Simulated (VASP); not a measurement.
# ZrB2 (P6/mmm) in VASP: further runs

Runs on ZrB2. Level: LDA. Tasks: electric field gradients.

Everything below comes from runs of VASP 6.6.1. Logs are shortened: lines on timing, memory, paths and dates and some standing lists are left out, and cuts for length are marked.

## 1. The cell of the first run

The structure is hexagonal, space group P6/mmm (No. 191). The conventional cell has a = 3.228 Å, b = 3.228 Å, c = 3.520 Å, α = 90.00°, β = 90.00°, γ = 120.00°. Zr (site symmetry 6/mmm) has 12 B at 2.56 Å and 8 Zr at 3.23 to 3.52 Å within 3.6 Å. Within 2.6 Å of B (site symmetry -6m2) lie 3 B at 1.86 Å and 6 Zr at 2.56 Å.

## 2. Electric field gradients, LDA (equal xx and yy strain of +2 %)

Input file INCAR:

```
SYSTEM = ZrB2
ALGO = Normal ; EDIFF = 1E-8
ENCUT = 420 ; GGA = CA
GGA_COMPAT = .False. ; ISIF = 2
ISMEAR = -1 ; LASPH = .True.
LCHARG = .False. ; LEFG = .True.
LREAL = .False. ; LWAVE = .False.
NBANDS = 16 ; NELM = 120
PREC = Accurate ; SIGMA = 0.03
```

Input file KPOINTS:

```
k-points
0
Gamma
  13 13 10
  0 0 0
```

Input file POSCAR:

```
ZrB2
1.0
    3.2282998220      0.0000000000      0.0000000000
   -1.6141499111      2.7957896569      0.0000000000
    0.0000000000      0.0000000000      3.5200000000
Zr B
1 2
Direct
    0.0000000000      0.0000000000      0.0000000000
    0.3333333333      0.6666666667      0.5000000000
    0.6666666667      0.3333333333      0.5000000000
```

Potentials or basis: VASP PAW LDA potentials, release 64 (Zr_sv, B).

Run with:

```sh
$ cat potpaw_LDA.64/Zr_sv/POTCAR potpaw_LDA.64/B/POTCAR > POTCAR
$ mpirun -np 1 vasp_std > vasp.out
```

OUTCAR:

```text
SYSTEM = ZrB2
   EDIFF = 1E-8
   ENCUT = 420
   GGA = CA
   ISIF = 2
   ISMEAR = -1
   LASPH = .True.
   LREAL = .False.
   NELM = 120
   PREC = Accurate

 ion  position               nearest neighbor table
   1  0.000  0.000  0.000-   2 2.56   3 2.56   2 2.56   3 2.56   3 2.56   3 2.56   2 2.56   2 2.56
                             3 2.56   3 2.56   2 2.56   2 2.56
   2  0.333  0.667  0.500-   3 1.86   3 1.86   3 1.86   1 2.56   1 2.56   1 2.56   1 2.56   1 2.56
                             1 2.56
   3  0.667  0.333  0.500-   2 1.86   2 1.86   2 1.86   1 2.56   1 2.56   1 2.56   1 2.56   1 2.56
                             1 2.56

  LATTYP: Found a hexagonal cell.
 ALAT       =     3.2282998220
 C/A-ratio  =     1.0903572140

  Lattice vectors:

 A1 = (   3.2282998220,   0.0000000000,   0.0000000000)
 A2 = (  -1.6141499111,   2.7957896569,   0.0000000000)
 A3 = (   0.0000000000,   0.0000000000,   3.5200000000)

Analysis of symmetry for initial positions (statically):
=====================================================================
 Subroutine PRICEL returns:
 Original cell was already a primitive cell.

 Routine SETGRP: Setting up the symmetry group for a
 hexagonal supercell.

 Subroutine GETGRP returns: Found 24 space group operations
 (whereof 24 operations were pure point group operations)
 out of a pool of 24 trial point group operations.

The static configuration has the point symmetry D_6h.

Analysis of symmetry for dynamics (positions and initial velocities):
=====================================================================
 Subroutine PRICEL returns:
 Original cell was already a primitive cell.

 Routine SETGRP: Setting up the symmetry group for a
 hexagonal supercell.

 Subroutine GETGRP returns: Found 24 space group operations
 (whereof 24 operations were pure point group operations)
 out of a pool of 24 trial point group operations.

The dynamic configuration has the point symmetry D_6h.

 Subroutine INISYM returns: Found 24 space group operations
 (whereof 24 operations are pure point group operations),
 and found     1 'primitive' translations

----------------------------------------------------------------------------------------

                                     Primitive cell

  volume of cell :      31.7703

  direct lattice vectors                    reciprocal lattice vectors
     3.228299822  0.000000000  0.000000000     0.309760572  0.178840350  0.000000000
    -1.614149911  2.795789657  0.000000000     0.000000000  0.357680699  0.000000000
     0.000000000  0.000000000  3.520000000     0.000000000  0.000000000  0.284090909

  length of vectors
     3.228299822  3.228299822  3.520000000     0.357680699  0.357680699  0.284090909

  position of ions in fractional coordinates (direct lattice)
     0.000000000  0.000000000  0.000000000
     0.333333333  0.666666667  0.500000000
     0.666666667  0.333333333  0.500000000

  ion indices of the primitive-cell ions
   primitive index   ion index
                 1           1
                 2           2
                 3           3

----------------------------------------------------------------------------------------

 KPOINTS: k-points

Automatic generation of k-mesh.
 Grid dimensions read from file:
 generate k-points for:   13   13   10

 Generating k-lattice:

  Cartesian coordinates                     Fractional coordinates (reciprocal lattice)
     0.023827736  0.013756950  0.000000000     0.076923077  0.000000000  0.000000000
     0.000000000  0.027513900  0.000000000     0.000000000  0.076923077  0.000000000
     0.000000000  0.000000000  0.028409091     0.000000000  0.000000000  0.100000000

  Length of vectors
     0.027513900  0.027513900  0.028409091

  Shift w.r.t. Gamma in fractional coordinates (k-lattice)
     0.000000000  0.000000000  0.000000000

 Subroutine IBZKPT returns following result:
 ===========================================

 Found    126 irreducible k-points:

 Following reciprocal coordinates:
            Coordinates               Weight
  0.000000  0.000000  0.000000      1.000000
  0.076923  0.000000  0.000000      6.000000
  0.153846  0.000000  0.000000      6.000000
  0.230769  0.000000  0.000000      6.000000
  0.307692  0.000000  0.000000      6.000000
  0.384615 -0.000000  0.000000      6.000000
[... 16 lines left out ...]
  0.076923  0.000000  0.100000     12.000000
  0.153846  0.000000  0.100000     12.000000
 [... further k-points ...]
   k-points           NKPTS =    126   k-points in BZ     NKDIM =    126   number of bands    NBANDS=     16
   number of dos      NEDOS =    301   number of ions     NIONS =      3
   total plane-waves  NPLWV =  13824
   dimension x,y,z NGX =    24 NGY =   24 NGZ =   24
   dimension x,y,z NGXF=    48 NGYF=   48 NGZF=   48
   ions per type =               1   2
   NGX,Y,Z   is equivalent  to a cutoff of  12.36, 12.36, 11.33 a.u.
   NGXF,Y,Z  is equivalent  to a cutoff of  24.72, 24.72, 22.67 a.u.
 SYSTEM =  ZrB2
   PREC   = accura    normal or accurate (medium, high low for compatibility)
   ISTART =      0    job   : 0-new  1-cont  2-samecut
   ICHARG =      2    charge: 1-file 2-atom 10-const
   ISPIN  =      1    spin polarized calculation?
   LNONCOLLINEAR =      F non collinear calculations
   LSORBIT =      F    spin-orbit coupling
   LASPH  =      T    aspherical Exc in radial PAW
   ENCUT  =  420.0 eV  30.87 Ry    5.56 a.u.   5.39  5.39  5.88*2*pi/ulx,y,z
   NELM   =    120;   NELMIN=  2; NELMDL= -5     # of ELM steps
   EDIFF  = 0.1E-07   stopping-criterion for ELM
   LREAL  =      F    real-space projection
   EDIFFG = 0.1E-06   stopping-criterion for IOM
   NSW    =      0    number of steps for IOM
   IBRION =     -1    ionic relax: 0-MD 1-quasi-New 2-CG
   NFREE  =      0    steps in history (QN), initial steepest desc. (CG)
   ISIF   =      2    stress and relaxation
   ISYM   =      2    0-nonsym 1-usesym 2-fastsym
   POTIM  = 0.5000    time-step for ionic-motion
   TEBEG  =    0.0;   TEEND  =   0.0 temperature during run
   PSTRESS=    0.0 pullay stress
   NELECT =      18.0000    total number of electrons
   NUPDOWN=      -1.0000    fix difference up-down
   EMIN   =  10.00;   EMAX   =-10.00  energy-range for DOS
   EFERMI =   0.00;   METHOD = LEGACY
   ISMEAR =    -1;   SIGMA  =   0.03  broadening in eV -4-tet -1-fermi 0-gaus
   EFERMI_NEDOS =   21; number of points for ismear=-14 and -15
   IALGO  =     38    algorithm
   IMIX   =      4    mixing-type and parameters
     AMIX     =   0.40;   BMIX     =  1.00
     AMIX_MAG =   1.60;   BMIX_MAG =  1.00
  volume/ion in A,a.u.               =      10.59        71.47
  Fermi-wavevector in a.u.,A,eV,Ry     =   1.354644  2.559907 24.967529  1.835062
  Thomas-Fermi vector in A             =   2.481799
   LORBIT       =      0    0 simple, 1 ext, 2 COOP (PROOUT), +10 PAW based schemes
   GGA     = CA    functional components
   LHFCALC =     F    Hartree Fock is set to
   AEXX    =    0.0000 exact exchange contribution
   IVDW    =     0    specifies the selected vdW correction
   LEPSILON=     F    determine dielectric tensor
   LRPA    =     F    only Hartree local field effects (RPA)
 non-spin polarized calculation
  energy-cutoff  :      420.00
  volume of cell :       31.77
 maximum number of plane-waves:       642
 NGX is ok and might be reduce to    24

 number of electron      18.0000001 magnetization

 Free energy of the ion-electron system (eV)
  ---------------------------------------------------
  ext. energy  EPLUGINS =         0.00000000
  ---------------------------------------------------
  free energy    TOTEN  =       -27.36540002 eV

  energy without entropy =      -27.36395263  energy(sigma->0) =      -27.36467632

 E-fermi :  10.2243     XC(G=0): -12.4382

 val. band max:       10.2074003824   @ k =   0.0000   0.0000   0.5000
 cond. band min:      10.2503126429   @ k =   0.0769   0.0000   0.3000
 fundamental gap:      0.0429122604
 Fermi energy:        10.2243491664

 k-point     1 :       0.0000    0.0000    0.0000
  band No.  band energies     occupation
      1     -38.3182      2.00000
      2     -16.6270      2.00000
      3     -16.1561      2.00000
      4     -16.1561      2.00000
      5      -2.2842      2.00000
      6       7.3950      2.00000
[... 8 lines left out ...]
     15      14.9737      0.00000
     16      14.9737      0.00000

 k-point     2 :       0.0769    0.0000    0.0000
  band No.  band energies     occupation
      1     -38.3128      2.00000
      2     -16.6187      2.00000
      3     -16.2056      2.00000
      4     -16.1669      2.00000
      5      -2.1700      2.00000
      6       7.0626      2.00000
[... 8 lines left out ...]
     15      15.5229      0.00000
     16      15.7996      0.00000

 k-point     3 :       0.1538    0.0000    0.0000
  band No.  band energies     occupation
      1     -38.2977      2.00000
      2     -16.5958      2.00000
      3     -16.3408      2.00000
      4     -16.1968      2.00000
      5      -1.8384      2.00000
      6       6.2516      2.00000
[... 8 lines left out ...]
     15      16.2817      0.00000
     16      16.6271      0.00000

 k-point     4 :       0.2308    0.0000    0.0000
  band No.  band energies     occupation
      1     -38.2763      2.00000
      2     -16.5633      2.00000
      3     -16.5262      2.00000
      4     -16.2387      2.00000
      5      -1.3167      2.00000
      6       5.2400      2.00000
[... 8 lines left out ...]
     15      16.7521      0.00000
     16      17.8573      0.00000
[... 324 lines left out ...]
 k-point    22 :       0.0000    0.0000    0.1000
  band No.  band energies     occupation
      1     -38.3163      2.00000
      2     -16.6626      2.00000
      3     -16.1535      2.00000
      4     -16.1535      2.00000
      5      -2.1388      2.00000
      6       6.7279      2.00000
[... 8 lines left out ...]
     15      15.9284      0.00000
     16      15.9284      0.00000

 k-point    23 :       0.0769    0.0000    0.1000
  band No.  band energies     occupation
      1     -38.3109      2.00000
      2     -16.6540      2.00000
      3     -16.2027      2.00000
      4     -16.1642      2.00000
      5      -2.0286      2.00000
      6       6.7653      2.00000
[... 8 lines left out ...]
     15      15.9195      0.00000
     16      16.2703      0.00000

 k-point    24 :       0.1538    0.0000    0.1000
  band No.  band energies     occupation
      1     -38.2958      2.00000
      2     -16.6303      2.00000
      3     -16.3371      2.00000
      4     -16.1940      2.00000
      5      -1.7090      2.00000
      6       6.2683      2.00000
[... 8 lines left out ...]
     15      16.2365      0.00000
     16      17.1889      0.00000

 [... further k-points ...]

------------------------ aborting loop because EDIFF is reached ----------------------------------------

  FORCE on cell =-STRESS in cart. coord.  units (eV):
  Direction    XX          YY          ZZ          XY          YZ          ZX
  --------------------------------------------------------------------------------------
  -------------------------------------------------------------------------------------
  Total       -3.6185502     -3.6185502     -2.0275256      0.0000000      0.0000000      0.0000000
  in kB     -182.4837381   -182.4837381   -102.2482569      0.0000000      0.0000000      0.0000000
  external PRESSURE =    -155.7385777 kB  Pullay stress =       0.0000000 kB

 VOLUME and BASIS-vectors are now :
 -----------------------------------------------------------------------------
  energy-cutoff  :      420.00
  volume of cell :       31.77
      direct lattice vectors                 reciprocal lattice vectors
     3.228299822  0.000000000  0.000000000     0.309760572  0.178840350  0.000000000
    -1.614149911  2.795789657  0.000000000     0.000000000  0.357680699  0.000000000
     0.000000000  0.000000000  3.520000000     0.000000000  0.000000000  0.284090909

 POSITION                                       TOTAL-FORCE (eV/Angst)
 -----------------------------------------------------------------------------------
      0.00000      0.00000      0.00000        -0.000000      0.000000      0.000000
     -0.00000      1.86386      1.76000        -0.000000      0.000000      0.000000
      1.61415      0.93193      1.76000         0.000000     -0.000000     -0.000000
 -----------------------------------------------------------------------------------
    total drift:                               -0.000000      0.000000      0.000000

  FREE ENERGIE OF THE ION-ELECTRON SYSTEM (eV)
  ---------------------------------------------------
  free  energy   TOTEN  =       -27.3654000157 eV

  energy  without entropy=      -27.3639526302  energy(sigma->0) =      -27.36467632

 Electric field gradients (V/A^2)
---------------------------------------------------------------------
 ion       V_xx      V_yy      V_zz      V_xy      V_xz      V_yz
---------------------------------------------------------------------
   1     -20.494   -20.494    40.988     0.000    -0.000    -0.000
   2      -0.349    -0.349     0.699    -0.000     0.000    -0.000
   3      -0.349    -0.349     0.699    -0.000     0.000    -0.000
---------------------------------------------------------------------

 Electric field gradients after diagonalization (V/A^2)
 (convention: |V_zz| > |V_xx| > |V_yy|)
----------------------------------------------------------------------
 ion       V_xx      V_yy      V_zz     asymmetry (V_yy - V_xx)/ V_zz
----------------------------------------------------------------------
   1     -20.494   -20.494    40.988       0.000
   2      -0.349    -0.349     0.699       0.000
   3      -0.349    -0.349     0.699       0.000
----------------------------------------------------------------------

           NMR quadrupolar parameters

 Cq : quadrupolar parameter    Cq=e*Q*V_zz/h
 eta: asymmetry parameters     (V_yy - V_xx)/ V_zz
 Q  : nuclear electric quadrupole moment in mb (millibarn)
----------------------------------------------------------------------
 ion       Cq(MHz)       eta       Q (mb)
----------------------------------------------------------------------
   1       0.099       0.000       1.000
   2       0.002       0.000       1.000
   3       0.002       0.000       1.000
----------------------------------------------------------------------
```

Run time: 22 s. Hardware: 1 thread of Intel Xeon 8481C, shared host; peak memory 0.16 GiB.

Results:

```yaml
Free_energy: -27.3654 eV
Pressure: -15.6 GPa
Band_gap_on_the_k_mesh: zero (bands 9 and 10 overlap by 0.95 eV)
Largest_electric_field_gradient_by_atom: Zr +41.0; B +0.7 V/Å²
```

Stress tensor (GPa, compression positive):
```
-18.25   0.00   0.00
  0.00 -18.25   0.00
  0.00   0.00 -10.22
```

Levels at points of the mesh, in eV from the Fermi level:
| k point | band 6 | band 7 | band 8 | band 9 | band 10 | band 11 | band 12 | band 13 |
| --- | --- | --- | --- | --- | --- | --- | --- | --- |
| (0.00, 0.00, 0.00) | -2.83 | -2.83 | -2.58 | -2.26 | 3.09 | 3.09 | 4.03 | 4.03 |
| (0.00, 0.00, 0.50) | -6.93 | -1.15 | -1.15 | -0.02 | -0.02 | 0.60 | 0.60 | 1.94 |

Electric field gradients, principal values (V/Å²):
```csv
atom,least,middle,greatest (by size)
1 Zr,-20.494,-20.494,40.988
2 B,-0.349,-0.349,0.699
3 B,-0.349,-0.349,0.699
```

Caveat: the cell differs from its parent crystal (equal xx and yy strain of +2 %); the stress differs along the axes, from -18 to -10 GPa; without QUAD_EFG the Cq values of the log hold for a quadrupole moment of 1 mb, not for the nuclei.

(Continued in part 2 of 2.)

The gap in the log of VASP goes by the Fermi energy; the results here count the filled bands.